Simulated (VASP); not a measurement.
Set up this calculation in VASP 6.6.1, as the native input.

```
Task                   : relaxation of cell and atoms
Functional             : PBEsol
Potentials or basis    : VASP PAW PBE potentials, release 64 (Bi_d, As, P)
Cutoff                 : 600 eV
k mesh                 : 4 × 4 × 4
Occupations            : fermi-dirac, width 0.03 eV
Spin                   : no spin polarisation
Dipole correction      : no
Further INCAR settings : ALGO = Normal; EDIFF = 1e-07; IBRION = 2; EDIFFG = -0.01; NSW = 100; ISIF = 3
```

The structure of BiAs3P4 lies in POSCAR:

```
BiAs3P4
1.0
    6.0274040000      0.0000000000      0.0000000000
    0.0000000000      6.0274040000      0.0000000000
    0.0000000000      0.0000000000      6.0274040000
Bi As P
1 3 4
Direct
    0.0000000000      0.0000000000      0.0000000000
    0.0000000000      0.5000000000      0.0000000000
    0.0000000000      0.0000000000      0.5000000000
    0.5000000000      0.0000000000      0.0000000000
    0.7629189000      0.2370811000      0.7629189000
    0.2370811000      0.7629189000      0.7629189000
    0.7629189000      0.7629189000      0.2370811000
    0.2370811000      0.2370811000      0.2370811000
```

These files were run (other wordings do the same):

INCAR

```
SYSTEM = BiAs3P4
PREC = Accurate
ENCUT = 600
EDIFF = 1E-7
ISMEAR = -1
SIGMA = 0.03
LREAL = .False.
LASPH = .True.
NELM = 60
ALGO = Normal
ISIF = 3
LWAVE = .False.
LCHARG = .False.
GGA = PS
IBRION = 2
NSW = 100
EDIFFG = -0.01
```

KPOINTS

```
regular mesh
0
Gamma
  4 4 4
  0 0 0
```

Potentials or basis: VASP PAW PBE potentials, release 64 (Bi_d, As, P).

Run with:

```bash
$ cat potpaw_PBE.64/Bi_d/POTCAR potpaw_PBE.64/As/POTCAR potpaw_PBE.64/P/POTCAR > POTCAR
$ mpirun -np 1 vasp_std > vasp.out
```

Results of the run:

```json
{"Relaxed volume": "29.79 Å³/atom", "Relaxed cell": "a = 6.200 Å, b = 6.200 Å, c = 6.200 Å, α = 90.00°, β = 90.00°, γ = 90.00°", "Space group after relaxing (to 0.1 Å)": "P-43m (No. 215)", "Energy gained by relaxing": "68.2 meV/atom", "Ionic steps": "10", "Pressure after relaxing": "0.0 GPa", "Band gap on the k mesh": "zero (bands 25 and 26 overlap by 0.98 eV)"}
```

Caveat: the PAW data sets were made with another functional, which shifts forces and pressure a little; spin-orbit coupling is left out, which moves the levels of the heavy elements.

Run time: 12 min on 1 thread of Intel Xeon 8481C (shared host), peak memory 0.38 GiB.
